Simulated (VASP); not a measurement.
Input of a VASP 6.6.1 run:

File INCAR:

```
SYSTEM = TlBr
PREC     = Accurate       ! precision mode
ENCUT    = 520            ! plane-wave cutoff, eV
EDIFF    = 1E-6           ! SCF threshold, eV
ISMEAR   = 0              ! smearing method
SIGMA    = 0.01           ! smearing width, eV
LREAL    = .False.        ! projectors in reciprocal space
LASPH    = .True.         ! aspherical terms in the spheres
NELM     = 100            ! most SCF steps
ALGO     = Normal         ! electronic algorithm
ISIF     = 2              ! what is computed and relaxed
LWAVE    = .False.        ! write WAVECAR
LCHARG   = .False.        ! write CHGCAR
GGA      = PE             ! functional
NBANDS   = 28             ! bands
```

The input KPOINTS:

```
regular mesh
0
Gamma
  1 1 1
  0 0 0
```

File POSCAR:

```
TlBr
1.0
   13.1300000000      0.0000000000      0.0000000000
    0.0000000000      9.0000000000      0.0000000000
    0.0000000000      0.0000000000     13.2200000000
Tl Br
2 2
Direct
    0.4998377800      0.5000000000      0.6597322200
    0.4998377800      0.5000000000      0.3403933400
    0.6569489700      0.5000000000      0.5000627800
    0.3427265800      0.5000000000      0.5000627800
```

Potentials or basis: VASP PAW PBE potentials, release 64 (Tl_d, Br).

Command:

```console
$ cat potpaw_PBE.64/Tl_d/POTCAR potpaw_PBE.64/Br/POTCAR > POTCAR
$ mpirun -np 1 vasp_gam > vasp.out
```

Q: What does it give for the largest force?

A: 0.110 eV/Å.

Q: Estimate the gap between the frontier levels.

A: 3.66 eV.

Forces in eV/Å, atoms in the order of the input:
```
Tl   0.000  0.000 -0.110
Tl   0.000  0.000  0.110
Br  -0.071  0.000  0.000
Br   0.071  0.000  0.000
```

Caveat: spin-orbit coupling is left out, which moves the levels of the heavy elements.

Cost: the PBE single point behind this (4 atoms in its input) took 2.3 min of wall time on one MPI rank of Intel Xeon Platinum 8259CL (Skylake/Cascade Lake). The host was shared, so the time is rough.
